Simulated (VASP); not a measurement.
Wanted: the native input for a VASP 6.6.1 run.

```yaml
Task: electric field gradients
Functional: LDA
Potentials_or_basis: VASP PAW LDA potentials, release 64 (Mg, Rh_pv)
Cutoff: 520 eV
k_mesh: 10 × 10 × 10
Occupations: fermi-dirac, width 0.05 eV
Spin: no spin polarisation
Dipole_correction: no
Further_INCAR_settings: ALGO = Normal; EDIFF = 1e-08; NBANDS = 16
```

The structure of MgRh lies in POSCAR:

```
MgRh
1.0
    3.0992000000      0.0000000000      0.0000000000
    0.0000000000      3.0992000000      0.0000000000
    0.0000000000      0.0000000000      3.0992000000
Mg Rh
1 1
Direct
   -0.0150000000     -0.0150000000     -0.0150000000
    0.5150000000      0.5150000000      0.5150000000
```

This cell differs from its parent crystal: shortest bond scaled by 0.94.

These files were run (other wordings do the same):

INCAR

```
  PREC = Accurate
  ENCUT = 520
  EDIFF = 1E-8
  ISMEAR = -1
  SIGMA = 0.05
  LREAL = False
  LASPH = True
  NELM = 80
  ALGO = Normal
  ISIF = 2
  LWAVE = False
  LCHARG = False
  GGA = CA
  LEFG = True
  NBANDS = 16
```

KPOINTS

```
Automatic mesh
0
Gamma
  10 10 10
```

Potentials or basis: VASP PAW LDA potentials, release 64 (Mg, Rh_pv).

Run with:

```console
$ cat potpaw_LDA.64/Mg/POTCAR potpaw_LDA.64/Rh_pv/POTCAR > POTCAR
$ mpirun -np 1 vasp_std > vasp.out
```

Results of the run:

The pressure is -5.5 GPa. The largest force is 0.890 eV/Å.

Caveat: the cell differs from its parent crystal (shortest bond scaled by 0.94); without QUAD_EFG the Cq values of the log hold for a quadrupole moment of 1 mb, not for the nuclei.

Wall time 61 s on 1 thread of AMD EPYC 7R43 64-Core Processor (Zen 3), with other jobs on the host, peak memory 0.13 GiB.
